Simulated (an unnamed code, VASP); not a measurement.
**Two plane-wave programs on Sb**

The input POSCAR:

```
Sb
1.0
    0.0000000000      3.4336034751      3.4336034751
    3.4336034751      0.0000000000      3.4336034751
    3.4336034751      3.4336034751      0.0000000000
Sb
2
Direct
    0.0000000000      0.0000000000      0.0000000000
    0.2500000000      0.2500000000      0.2500000000
```

The input INCAR.step1:

```
PREC = Accurate ; ENCUT = 550
ISMEAR = 0 ; SIGMA = 0.1
LREAL = False ; LASPH = True
NELM = 120 ; GGA = PE
ALGO = Normal ; EDIFF = 1E-5
LWAVE = True ; LCHARG = False
GGA_COMPAT = False ; IBRION = 2
ISIF = 3 ; EDIFFG = -0.005
NELMIN = 4 ; NSW = 100
```

File INCAR.step2:

```
PREC = Accurate ; ENCUT = 550
EDIFF = 1E-7 ; ISMEAR = 0
SIGMA = 0.1 ; LREAL = False
LASPH = True ; NELM = 120
ALGO = Normal ; ISIF = 3
LWAVE = False ; LCHARG = False
METAGGA = R2SCAN ; LMIXTAU = True
IBRION = 2 ; NSW = 100
EDIFFG = -0.01 ; ISTART = 1
GGA_COMPAT = False ; NELMIN = 4
```

The input KPOINTS:

```
Automatic mesh
0
Gamma
  14 14 14
```

Input for the unnamed code:

```yaml
crystal:
  lattice:
    - [0.0, 3.4336034751, 3.4336034751]
    - [3.4336034751, 0.0, 3.4336034751]
    - [3.4336034751, 3.4336034751, 0.0]
  atoms:
    - { symbol: Sb, position: [0.0, 0.0, 0.0] }
    - { symbol: Sb, position: [0.25, 0.25, 0.25] }
basis:
  ecutwfc: 500
kpoints:
  mp_grid: { grid: [14, 14, 14] }
hamiltonian:
  xc: r2scan
scf:
  occupations: { method: gaussian, width: 0.1 }
output:
  forces: true
  stress: true
  eigenvalues: true
relax:
  adjacent_minimum: "off"
  f_tol: 0.01
  max_steps: 80
  cell: { stress_tol: 0.05 }
```

Alike in both runs: task relaxation of cell and atoms; functional r2SCAN; k mesh 14 × 14 × 14; occupations gaussian, width 0.1 eV; no spin polarisation.

|  | VASP | unnamed code |
| --- | --- | --- |
| version | VASP 6.6.1 | unnamed code |
| potentials or method | VASP PAW PBE potentials, release 64 (Sb) | scalar-relativistic, plane waves, PAW |
| plane-wave cutoff (eV) | 550 | 500 |
| valence electrons in the cell | 10 | 30 |

VASP gave:

- gap on the k mesh at the Fermi level, each at its own relaxed structure (eV): none
- relaxed volume (Å³/atom): 41.85
- relaxed length of the cell vector where the two differ most in proportion (Å): 4.910

**Question.** What did the unnamed code give for the same quantities?

**Answer.** gap on the k mesh at the Fermi level, each at its own relaxed structure (eV): none; relaxed volume (Å³/atom): 41.81; relaxed length of the cell vector where the two differ most in proportion (Å): 4.909.

VASP's potentials were made for PBE, not for r2SCAN. A gap of «none» marks a metal or a gap that the smearing closes. VASP's potentials hold 10 valence electrons a cell and the unnamed code's 30, so a difference there can come from the potentials and not from the codes.

Neither program's run includes spin-orbit coupling.
